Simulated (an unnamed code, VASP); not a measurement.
**SnO in VASP and in the unnamed code**

```xyz
4
Lattice="3.7658 0.0000 0.0000 0.0000 3.7658 0.0000 0.0000 0.0000 4.5398" Properties=species:S:1:pos:R:3 pbc="T T T"
Sn    0.0000    1.8829    1.1150
Sn    1.8829    0.0000    3.4248
O     0.0000    0.0000    0.0000
O     1.8829    1.8829    0.0000
```

Alike in both runs: task single point; functional LDA; k mesh 10 × 10 × 8; occupations gaussian, width 0.15 eV; no spin polarisation.

|  | VASP | unnamed code |
| --- | --- | --- |
| version | VASP 6.6.1 | unnamed code |
| potentials or method | VASP PAW LDA potentials, release 64 (Sn_d, O_h) | scalar-relativistic, plane waves, PAW |
| plane-wave cutoff (eV) | 1340 | 520 |
| valence electrons in the cell | 40 | 40 |

The unnamed code gave:

```
gap on the k mesh at the Fermi level (eV)                     : none
pressure (GPa)                                                : 2.4
traceless stress, the component that is largest in VASP (GPa) : 0.96
rms of the force components (eV/Å)                            : 0.189
```

**Question.** Estimate VASP's values.

**Answer.** gap on the k mesh at the Fermi level (eV): none; pressure (GPa): 2.9; traceless stress, the component that is largest in VASP (GPa): 0.94; rms of the force components (eV/Å): 0.245.

The unnamed code warns that its potentials were made for another functional, while VASP's fit it. LDA's correlation is that of Perdew and Zunger in VASP and of Perdew and Wang (1992) in the unnamed code. Atom by atom the forces differ by 0.056 eV/Å (rms over components). A gap of «none» marks a metal or a gap that the smearing closes.

Time and hardware:

- unnamed code: 14 s of wall time on 1 thread of an AMD EPYC 7R43 (Zen 3), started by `dft run input.yaml --threads 1 --pin off --max-ram 2048MiB --backend cpu --events-out ev --progress --plain --runs-dir out`.

Each run was timed once on a shared host, so it is rough. A run may also have computed things that aren't shown. The unnamed code was a development build.
